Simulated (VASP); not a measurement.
# TiTe3Mo (Cmmm) in VASP: a series of runs

TiTe3Mo is run at these levels: PBE; tasks: single point, relaxation of cell and atoms.

Everything below comes from runs of VASP 6.6.1. Logs are shortened: lines on timing, memory, paths and dates and some standing lists are left out, and cuts for length are marked.

### 1 The cell of the first run

It takes space group Cmmm (No. 65, orthorhombic). Conventional cell: a = 4.915 Å, b = 5.648 Å, c = 9.820 Å, α = 90.00°, β = 90.00°, γ = 90.00°. Within 4.4 Å of Ti (site symmetry mmm) lie 8 Te at 3.37 to 3.65 Å and 4 Ti at 3.74 Å. Within 3.4 Å of Te (site symmetry mm2) lie 1 Te at 2.60 Å and 2 Ti at 3.37 Å. Te (site symmetry mmm) has 4 Mo at 2.46 to 2.82 Å and 2 Te at 2.60 Å within 3.2 Å. Mo (site symmetry mmm) has 4 Te at 2.46 to 2.82 Å within 3.2 Å.

The cell was generated, and may not be a known phase.

### 2 Single point, PBE

INCAR reads:

```
SYSTEM = TiTe3Mo
  PREC = Accurate
  ENCUT = 520
  EDIFF = 1E-7
  ISMEAR = 0
  SIGMA = 0.1
  LREAL = .FALSE.
  LASPH = .TRUE.
  NELM = 80
  ALGO = Normal
  ISIF = 2
  LWAVE = .FALSE.
  LCHARG = .TRUE.
  GGA = PE
  LELF = .TRUE.
  LVHAR = .TRUE.
  NBANDS = 30
```

KPOINTS reads:

```
regular mesh
0
G
  6 6 2
  0 0 0
```

POSCAR reads:

```
TiTe3Mo
1.0
    2.4573868200     -2.8240018700      0.0000000000
    2.4573868200      2.8240018700      0.0000000000
    0.0000000000      0.0000000000      9.8197895300
Ti Te Mo
1 3 1
Direct
    0.0000000000      0.0000000000      0.5000000000
    0.5000000000      0.5000000000      0.7354350800
    0.5000000000      0.5000000000      0.2645649200
    0.5000000000      0.5000000000      0.0000000000
    0.0000000000      0.0000000000      0.0000000000
```

Potentials or basis: VASP PAW PBE potentials, release 64 (Ti_sv, Te, Mo_sv).

Started as:

```
cat potpaw_PBE.64/Ti_sv/POTCAR potpaw_PBE.64/Te/POTCAR potpaw_PBE.64/Mo_sv/POTCAR > POTCAR
mpirun -np 1 vasp_std > vasp.out
```

OUTCAR:

```text
SYSTEM = TiTe3Mo
   PREC = Accurate
   ENCUT = 520
   EDIFF = 1E-7
   ISMEAR = 0
   LREAL = .FALSE.
   LASPH = .TRUE.
   NELM = 80
   ISIF = 2
   GGA = PE

 ion  position               nearest neighbor table
   1  0.000  0.000  0.500-
   2  0.500  0.500  0.735-   4 2.60   5 3.58   5 3.58
   3  0.500  0.500  0.265-   4 2.60   5 3.58   5 3.58
   4  0.500  0.500  0.000-   5 2.46   5 2.46   2 2.60   3 2.60   5 2.82   5 2.82
   5  0.000  0.000  0.000-   4 2.46   4 2.46   4 2.82   4 2.82   2 3.58   2 3.58   3 3.58   3 3.58

  LATTYP: Found a base centered orthorhombic cell.
 ALAT       =     4.9147736400
 B/A-ratio  =     1.1491889869
 C/A-ratio  =     1.9980146085

  Lattice vectors:

 A1 = (   2.4573868200,  -2.8240018700,   0.0000000000)
 A2 = (   2.4573868200,   2.8240018700,   0.0000000000)
 A3 = (   0.0000000000,   0.0000000000,   9.8197895300)

Analysis of symmetry for initial positions (statically):
=====================================================================
 Subroutine PRICEL returns:
 Original cell was already a primitive cell.

 Routine SETGRP: Setting up the symmetry group for a
 base centered orthorhombic supercell.

 Subroutine GETGRP returns: Found  8 space group operations
 (whereof  8 operations were pure point group operations)
 out of a pool of  8 trial point group operations.

The static configuration has the point symmetry D_2h.

Analysis of symmetry for dynamics (positions and initial velocities):
=====================================================================
 Subroutine PRICEL returns:
 Original cell was already a primitive cell.

 Routine SETGRP: Setting up the symmetry group for a
 base centered orthorhombic supercell.

 Subroutine GETGRP returns: Found  8 space group operations
 (whereof  8 operations were pure point group operations)
 out of a pool of  8 trial point group operations.

The dynamic configuration has the point symmetry D_2h.

 Subroutine INISYM returns: Found  8 space group operations
 (whereof  8 operations are pure point group operations),
 and found     1 'primitive' translations

----------------------------------------------------------------------------------------

                                     Primitive cell

  volume of cell :     136.2921

  direct lattice vectors                    reciprocal lattice vectors
     2.457386820 -2.824001870  0.000000000     0.203468170 -0.177053707  0.000000000
     2.457386820  2.824001870  0.000000000     0.203468170  0.177053707  0.000000000
     0.000000000  0.000000000  9.819789530     0.000000000  0.000000000  0.101835177

  length of vectors
     3.743492560  3.743492560  9.819789530     0.269717095  0.269717095  0.101835177

  position of ions in fractional coordinates (direct lattice)
     0.000000000  0.000000000  0.500000000
     0.500000000  0.500000000  0.735435080
     0.500000000  0.500000000  0.264564920
     0.500000000  0.500000000  0.000000000
     0.000000000  0.000000000  0.000000000

  ion indices of the primitive-cell ions
   primitive index   ion index
                 1           1
                 2           2
                 3           3
                 4           4
                 5           5

----------------------------------------------------------------------------------------

 KPOINTS: regular mesh

Automatic generation of k-mesh.
 Grid dimensions read from file:
 generate k-points for:    6    6    2

 Generating k-lattice:

  Cartesian coordinates                     Fractional coordinates (reciprocal lattice)
     0.033911362 -0.029508951  0.000000000     0.166666667  0.000000000  0.000000000
     0.033911362  0.029508951  0.000000000     0.000000000  0.166666667  0.000000000
     0.000000000  0.000000000  0.050917588     0.000000000  0.000000000  0.500000000

  Length of vectors
     0.044952849  0.044952849  0.050917588

  Shift w.r.t. Gamma in fractional coordinates (k-lattice)
     0.000000000  0.000000000  0.000000000

 Subroutine IBZKPT returns following result:
 ===========================================

 Found     26 irreducible k-points:

 Following reciprocal coordinates:
            Coordinates               Weight
  0.000000  0.000000  0.000000      1.000000
  0.166667  0.000000  0.000000      4.000000
  0.333333  0.000000  0.000000      4.000000
  0.500000  0.000000  0.000000      2.000000
  0.166667  0.166667  0.000000      2.000000
  0.333333  0.166667  0.000000      4.000000
[... 16 lines left out ...]
  0.333333  0.333333  0.500000      2.000000
  0.500000  0.333333  0.500000      4.000000
 [... further k-points ...]
   k-points           NKPTS =     26   k-points in BZ     NKDIM =     26   number of bands    NBANDS=     30
   number of dos      NEDOS =    301   number of ions     NIONS =      5
   total plane-waves  NPLWV =  62720
   dimension x,y,z NGX =    28 NGY =   28 NGZ =   80
   dimension x,y,z NGXF=    56 NGYF=   56 NGZF=  160
   ions per type =               1   3   1
   NGX,Y,Z   is equivalent  to a cutoff of  12.43, 12.43, 13.54 a.u.
   NGXF,Y,Z  is equivalent  to a cutoff of  24.87, 24.87, 27.09 a.u.
 SYSTEM =  TiTe3Mo
   PREC   = accura    normal or accurate (medium, high low for compatibility)
   ISTART =      0    job   : 0-new  1-cont  2-samecut
   ICHARG =      2    charge: 1-file 2-atom 10-const
   ISPIN  =      1    spin polarized calculation?
   LNONCOLLINEAR =      F non collinear calculations
   LSORBIT =      F    spin-orbit coupling
   LASPH  =      T    aspherical Exc in radial PAW
   ENCUT  =  520.0 eV  38.22 Ry    6.18 a.u.   6.96  6.96 18.26*2*pi/ulx,y,z
   NELM   =     80;   NELMIN=  2; NELMDL= -5     # of ELM steps
   EDIFF  = 0.1E-06   stopping-criterion for ELM
   LREAL  =      F    real-space projection
   EDIFFG = 0.1E-05   stopping-criterion for IOM
   NSW    =      0    number of steps for IOM
   IBRION =     -1    ionic relax: 0-MD 1-quasi-New 2-CG
   NFREE  =      0    steps in history (QN), initial steepest desc. (CG)
   ISIF   =      2    stress and relaxation
   ISYM   =      2    0-nonsym 1-usesym 2-fastsym
   POTIM  = 0.5000    time-step for ionic-motion
   TEBEG  =    0.0;   TEEND  =   0.0 temperature during run
   PSTRESS=    0.0 pullay stress
   NELECT =      44.0000    total number of electrons
   NUPDOWN=      -1.0000    fix difference up-down
   EMIN   =  10.00;   EMAX   =-10.00  energy-range for DOS
   EFERMI =   0.00;   METHOD = LEGACY
   ISMEAR =     0;   SIGMA  =   0.10  broadening in eV -4-tet -1-fermi 0-gaus
   EFERMI_NEDOS =   21; number of points for ismear=-14 and -15
   IALGO  =     38    algorithm
   IMIX   =      4    mixing-type and parameters
     AMIX     =   0.40;   BMIX     =  1.00
     AMIX_MAG =   1.60;   BMIX_MAG =  1.00
  volume/ion in A,a.u.               =      27.26       183.95
  Fermi-wavevector in a.u.,A,eV,Ry     =   1.123058  2.122272 17.160472  1.261259
  Thomas-Fermi vector in A             =   2.259722
   LORBIT       =      0    0 simple, 1 ext, 2 COOP (PROOUT), +10 PAW based schemes
   GGA     = PE    functional components
   LHFCALC =     F    Hartree Fock is set to
   AEXX    =    0.0000 exact exchange contribution
   IVDW    =     0    specifies the selected vdW correction
   LEPSILON=     F    determine dielectric tensor
   LRPA    =     F    only Hartree local field effects (RPA)
 non-spin polarized calculation
 Gauss-broadening in eV      SIGMA  =   0.10
  energy-cutoff  :      520.00
  volume of cell :      136.29
 maximum number of plane-waves:      3698
   NGX = 13   NGY = 13   NGZ = 37

 number of electron      43.9999995 magnetization

 Free energy of the ion-electron system (eV)
  ---------------------------------------------------
  ext. energy  EPLUGINS =         0.00000000
  ---------------------------------------------------
  free energy    TOTEN  =       -21.57665071 eV

  energy without entropy =      -21.53229495  energy(sigma->0) =      -21.55447283

 E-fermi :   7.3469     XC(G=0):  -9.9307

 val. band max:        7.3341880987   @ k =  -0.3333   0.1667   0.0000
 cond. band min:       7.3706939966   @ k =   0.1667   0.1667   0.5000
 fundamental gap:      0.0365058979
 Fermi energy:         7.3469454869

 k-point     1 :       0.0000    0.0000    0.0000
  band No.  band energies     occupation
      1     -53.3606      2.00000
      2     -50.5840      2.00000
      3     -27.7605      2.00000
      4     -27.6132      2.00000
      5     -27.3210      2.00000
      6     -26.9410      2.00000
[... 22 lines left out ...]
     29       8.9649      0.00000
     30       9.9524      0.00000

 k-point     2 :       0.1667    0.0000    0.0000
  band No.  band energies     occupation
      1     -53.3603      2.00000
      2     -50.5837      2.00000
      3     -27.7630      2.00000
      4     -27.6188      2.00000
      5     -27.3194      2.00000
      6     -26.9404      2.00000
[... 22 lines left out ...]
     29       8.7404      0.00000
     30      10.4103      0.00000

 k-point     3 :       0.3333    0.0000    0.0000
  band No.  band energies     occupation
      1     -53.3597      2.00000
      2     -50.5830      2.00000
      3     -27.7721      2.00000
      4     -27.6258      2.00000
      5     -27.3164      2.00000
      6     -26.9393      2.00000
[... 22 lines left out ...]
     29      10.1469      0.00000
     30      10.6515      0.00000

 k-point     4 :       0.5000    0.0000    0.0000
  band No.  band energies     occupation
      1     -53.3595      2.00000
      2     -50.5827      2.00000
      3     -27.7786      2.00000
      4     -27.6272      2.00000
      5     -27.3148      2.00000
      6     -26.9388      2.00000
[... 22 lines left out ...]
     29       9.6801      0.00000
     30      10.4509      0.00000

 k-point     5 :       0.1667    0.1667    0.0000
  band No.  band energies     occupation
      1     -53.3604      2.00000
      2     -50.5834      2.00000
      3     -27.7612      2.00000
      4     -27.6257      2.00000
      5     -27.3175      2.00000
      6     -26.9399      2.00000
[... 22 lines left out ...]
     29       8.7104      0.00000
     30      10.5712      0.00000
[... 526 lines left out ...]
     29       8.6405      0.00000
     30      10.3778      0.00000

 k-point    22 :      -0.1667    0.1667    0.5000
  band No.  band energies     occupation
      1     -53.3593      2.00000
      2     -50.5834      2.00000
      3     -27.7704      2.00000
      4     -27.6263      2.00000
      5     -27.3187      2.00000
      6     -26.9399      2.00000
[... 22 lines left out ...]
     29       8.6437      0.00000
     30       8.6966      0.00000

 k-point    23 :       0.3333    0.3333    0.5000
  band No.  band energies     occupation
      1     -53.3576      2.00000
      2     -50.5821      2.00000
      3     -27.7812      2.00000
      4     -27.6531      2.00000
      5     -27.3132      2.00000
      6     -26.9378      2.00000
[... 22 lines left out ...]
     29       8.7018      0.00000
     30       8.9946      0.00000

 k-point    24 :       0.5000    0.3333    0.5000
  band No.  band energies     occupation
      1     -53.3561      2.00000
      2     -50.5818      2.00000
      3     -27.7931      2.00000
      4     -27.6598      2.00000
      5     -27.3130      2.00000
      6     -26.9374      2.00000
[... 22 lines left out ...]
     29       9.2297      0.00000
     30       9.4909      0.00000

 [... further k-points ...]
[... 5 lines left out ...]
  --------------------------------------------------------------------------------------
  -------------------------------------------------------------------------------------
  Total        8.6285037     -4.8268735     11.3401730      0.0000000      0.0000000      0.0000000
  in kB      101.4320942    -56.7421543    133.3090339      0.0000000      0.0000000      0.0000000
  external PRESSURE =      59.3329912 kB  Pullay stress =       0.0000000 kB

 VOLUME and BASIS-vectors are now :
 -----------------------------------------------------------------------------
  energy-cutoff  :      520.00
  volume of cell :      136.29
      direct lattice vectors                 reciprocal lattice vectors
     2.457386820 -2.824001870  0.000000000     0.203468170 -0.177053707  0.000000000
     2.457386820  2.824001870  0.000000000     0.203468170  0.177053707  0.000000000
     0.000000000  0.000000000  9.819789530     0.000000000  0.000000000  0.101835177

 POSITION                                       TOTAL-FORCE (eV/Angst)
 -----------------------------------------------------------------------------------
      0.00000      0.00000      4.90989        -0.000000      0.000000      0.000000
      2.45739      0.00000      7.22182        -0.000000      0.000000     -5.320560
      2.45739      0.00000      2.59797         0.000000      0.000000      5.320560
      2.45739      0.00000      0.00000        -0.000000      0.000000      0.000000
      0.00000      0.00000      0.00000        -0.000000      0.000000      0.000000
 -----------------------------------------------------------------------------------
    total drift:                               -0.000000      0.000000     -0.000000

  FREE ENERGIE OF THE ION-ELECTRON SYSTEM (eV)
  ---------------------------------------------------
  free  energy   TOTEN  =       -21.5766507094 eV

  energy  without entropy=      -21.5322949499  energy(sigma->0) =      -21.55447283
```

Wall time 69 s (1 thread of AMD EPYC 9R45 (Zen 5), shared host); peak memory 0.27 GiB.

What came out:

- Free energy: -21.5767 eV
- Pressure: 5.9 GPa
- Largest force: 5.321 eV/Å
- Band gap on the k mesh: zero (bands 22 and 23 overlap by 0.48 eV)

Forces on the atoms (eV/Å):
```
Ti   0.000  0.000  0.000
Te   0.000  0.000 -5.321
Te   0.000  0.000  5.321
Te   0.000  0.000  0.000
Mo   0.000  0.000  0.000
```

Stress tensor (GPa, compression positive):
```
10.14  0.00  0.00
 0.00 -5.67  0.00
 0.00  0.00 13.33
```

Levels at points of the mesh, in eV from the Fermi level:
```tsv
k point	band 19	band 20	band 21	band 22	band 23	band 24	band 25	band 26
(0.00, 0.00, 0.00)	-0.78	-0.42	-0.31	-0.13	0.15	0.31	0.35	0.71
(0.50, 0.00, 0.00)	-0.44	-0.24	-0.14	0.04	0.08	0.30	0.50	0.83
(0.50, 0.50, 0.00)	-2.17	-1.06	-1.01	-0.56	0.26	0.37	0.77	0.85
(0.00, 0.00, 0.50)	-1.27	-0.73	-0.44	-0.42	0.18	0.56	0.59	0.61
(0.50, 0.00, 0.50)	-0.54	-0.32	-0.24	-0.04	0.31	0.49	0.52	0.71
(0.50, 0.50, 0.50)	-1.13	-0.91	-0.77	-0.21	-0.20	0.08	0.37	0.63
```

Caveat: the stress differs along the axes, from -6 to 13 GPa; spin-orbit coupling is left out, which moves the levels of the heavy elements; forces of over 1 eV/Å act on the atoms, so gaps and moduli don't describe the material at rest.

### 3 Relaxation of cell and atoms, PBE

INCAR reads:

```
PREC = Accurate
ENCUT = 600
EDIFF = 1E-6
ISMEAR = 0
SIGMA = 0.1
LREAL = False
LASPH = True
NELM = 100
ALGO = Normal
ISIF = 3
LWAVE = False
LCHARG = False
GGA = PE
IBRION = 2
NSW = 90
EDIFFG = -0.04
```

KPOINTS reads:

```
regular mesh
0
Gamma
  6 6 2
```

POSCAR is that of step 2.

Potentials or basis: VASP PAW PBE potentials, release 64 (Ti_sv, Te, Mo_sv).

Started as:

```
cat potpaw_PBE.64/Ti_sv/POTCAR potpaw_PBE.64/Te/POTCAR potpaw_PBE.64/Mo_sv/POTCAR > POTCAR
mpirun -np 1 vasp_std > vasp.out
```

Run time: 14 min. Hardware: 1 thread of AMD EPYC 9R45 (Zen 5), shared host; peak memory 0.33 GiB.

Results (log left out):

| Property | Result |
| --- | --- |
| Free energy | -25.9307 eV |
| Relaxed volume | 27.21 Å³/atom |
| Relaxed cell | a = 3.698 Å, b = 3.698 Å, c = 9.951 Å, α = 90.00°, β = 90.00°, γ = 90.01° |
| Space group after relaxing (to 0.1 Å) | P4/mmm (No. 123) |
| Energy gained by relaxing | 870.8 meV/atom |
| Ionic steps | 19 |
| Pressure after relaxing | -0.1 GPa |
| Largest force after relaxing | 0.005 eV/Å |
| Band gap on the k mesh | zero (bands 22 and 23 overlap by 1.18 eV) |

Forces on the atoms (eV/Å):
```
Ti   0.000  0.000  0.000
Te   0.000  0.000 -0.005
Te   0.000  0.000  0.005
Te   0.000  0.000  0.000
Mo   0.000  0.000  0.000
```

Stress tensor (GPa, compression positive):
```
-0.14  0.00  0.00
 0.00 -0.15  0.00
 0.00  0.00  0.01
```

The path:
```
step  energy change (eV)  largest force (eV/Å)  pressure (GPa)  volume (Å³)
   1              0.0000                5.3205            5.92       136.29
   2             -1.9905                2.1542           -6.30       156.12
   3             -1.9997                2.1310           -6.44       156.80
   4             -3.1346                2.0364            0.87       135.93
   5             -3.1755                1.8461            4.39       130.57
   6             -3.8249                1.0162            5.63       126.80
   7             -3.8521                1.6709            9.89       121.18
   8             -4.0353                0.4169            6.76       124.50
   9             -4.0621                0.1715            7.68       123.16
  10             -4.3145                0.0107           -1.74       136.63
  11             -4.3432                0.0293            0.24       133.03
  12             -4.3431                0.0272            0.14       133.23
  13             -4.3475                0.0195            0.09       133.63
  14             -4.3499                0.1045            0.07       134.39
  15             -4.3501                0.0901            0.07       134.25
  16             -4.3516                0.0874            0.06       134.59
  17             -4.3527                0.0836            0.05       135.17
  18             -4.3538                0.0470           -0.02       135.59
  19             -4.3541                0.0054           -0.09       136.05
```

Final structure:
```xyz
5
Lattice="2.6144 -2.6147 0.0000 2.6144 2.6147 0.0000 0.0000 0.0000 9.9514" Properties=species:S:1:pos:R:3 pbc="T T T"
Ti    0.0000    0.0000    4.9757
Te    2.6144    0.0000    6.5069
Te    2.6144    0.0000    3.4445
Te    2.6144    0.0000    0.0000
Mo    0.0000    0.0000    0.0000
```

Levels at points of the mesh, in eV from the Fermi level:
```csv
k point,band 19,band 20,band 21,band 22,band 23,band 24,band 25,band 26
"(0.00, 0.00, 0.00)",-1.03,-1.00,-0.89,-0.89,-0.18,-0.07,-0.07,0.64
"(0.50, 0.00, 0.00)",-0.69,-0.39,0.05,0.08,0.45,0.48,0.81,1.28
"(0.50, 0.50, 0.00)",-2.51,-1.24,-1.24,-0.28,0.38,0.57,1.37,2.01
"(0.00, 0.00, 0.50)",-1.09,-1.03,-1.00,-1.00,-1.00,-0.04,-0.04,0.64
"(0.50, 0.00, 0.50)",-0.88,-0.46,-0.05,0.06,0.34,0.48,0.82,1.25
"(0.50, 0.50, 0.50)",-1.26,-1.26,-0.93,0.03,0.03,0.46,0.57,1.37
```

Caveat: spin-orbit coupling is left out, which moves the levels of the heavy elements.

The gap in the log of VASP goes by the Fermi energy; the results here count the filled bands.